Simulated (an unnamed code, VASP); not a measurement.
MgSe in VASP and in the unnamed code

INCAR

```
SYSTEM = MgSe
  PREC = Accurate
  ENCUT = 600
  EDIFF = 1E-6
  ISMEAR = 0
  SIGMA = 0.02
  LREAL = .False.
  LASPH = .True.
  NELM = 120
  ALGO = Normal
  ISIF = 2
  LWAVE = .False.
  LCHARG = .True.
  GGA = PS
  LELF = .True.
  LVHAR = .True.
  NBANDS = 11
  GGA_COMPAT = .False.
```

KPOINTS

```
Automatic mesh
0
Gamma
  8 8 8
  0 0 0
```

File POSCAR:

```
MgSe
1.0
    0.0000000000      2.9689276900      2.9689276900
    2.9689276900      0.0000000000      2.9689276900
    2.9689276900      2.9689276900      0.0000000000
Mg Se
1 1
Direct
    0.0000000000      0.0000000000      0.0000000000
    0.2500000000      0.2500000000      0.2500000000
```

Input for the unnamed code:

```yaml
crystal:
  lattice:
    - [0.0, 2.96892769, 2.96892769]
    - [2.96892769, 0.0, 2.96892769]
    - [2.96892769, 2.96892769, 0.0]
  atoms:
    - { symbol: Mg, position: [0.0, 0.0, 0.0] }
    - { symbol: Se, position: [0.25, 0.25, 0.25] }
basis:
  ecutwfc: 420
kpoints:
  mp_grid: { grid: [8, 8, 8] }
  band_path:
    path:
      - [[0.0, 0.0, 0.0], [-0.5, -0.5, 0.0], [-0.375, -0.375, 0.25]]
      - [[-0.375, 0.0, 0.375], [0.0, 0.0, 0.0], [0.0, 0.0, 0.5], [-0.5, -0.25, 0.25], [-0.5, -0.5, 0.0]]
    npoints: 10
hamiltonian:
  xc: pbesol
scf:
  occupations: { method: gaussian, width: 0.02 }
  n_extra_bands: 7
output:
  forces: true
  stress: true
  eigenvalues: true
  write_density: true
  write_potential: true
  elf: true
  volumetric_format: npy
```

Alike in both runs: task single point; functional PBEsol; k mesh 8 × 8 × 8; occupations gaussian, width 0.02 eV; no spin polarisation.

|  | VASP | unnamed code |
| --- | --- | --- |
| version | VASP 6.6.1 | unnamed code |
| potentials or method | VASP PAW PBE potentials, release 64 (Mg, Se), cutoff 600 eV | scalar-relativistic, plane waves, PAW |
| valence electrons in the cell | 8 | 26 |

```tsv
	VASP	unnamed code	unnamed code less VASP
gap on the k mesh at the Fermi level (eV)	2.52	2.52	-0.003
least direct gap on the mesh (eV)	2.52	2.52	-0.003
pressure (GPa)	0.0	0.0	0.00
```

VASP's potentials were made for PBE, not for PBEsol. VASP's potentials hold 8 valence electrons a cell and the unnamed code's 26, so a difference there can come from the potentials and not from the codes.

Cost of the runs:

|  | VASP | unnamed code |
| --- | --- | --- |
| wall time | not given | 3.8 s |
| run on | 1 core | 4 threads |
| processor | Intel Xeon 6975P-C (Granite Rapids) | Intel Xeon at 2.5 GHz (Skylake/Cascade Lake) |
| launch command | `mpirun -np 1 vasp_std > vasp.out` | `dft run input.yaml --threads 4 --pin off --max-ram 8192MiB --backend cpu --events-out ev --progress --plain --runs-dir out` |

Each time is that of a single run on a shared host, so it is rough. A run may also have computed things that aren't shown. The unnamed code was a development build. These times show the scale of the cost.
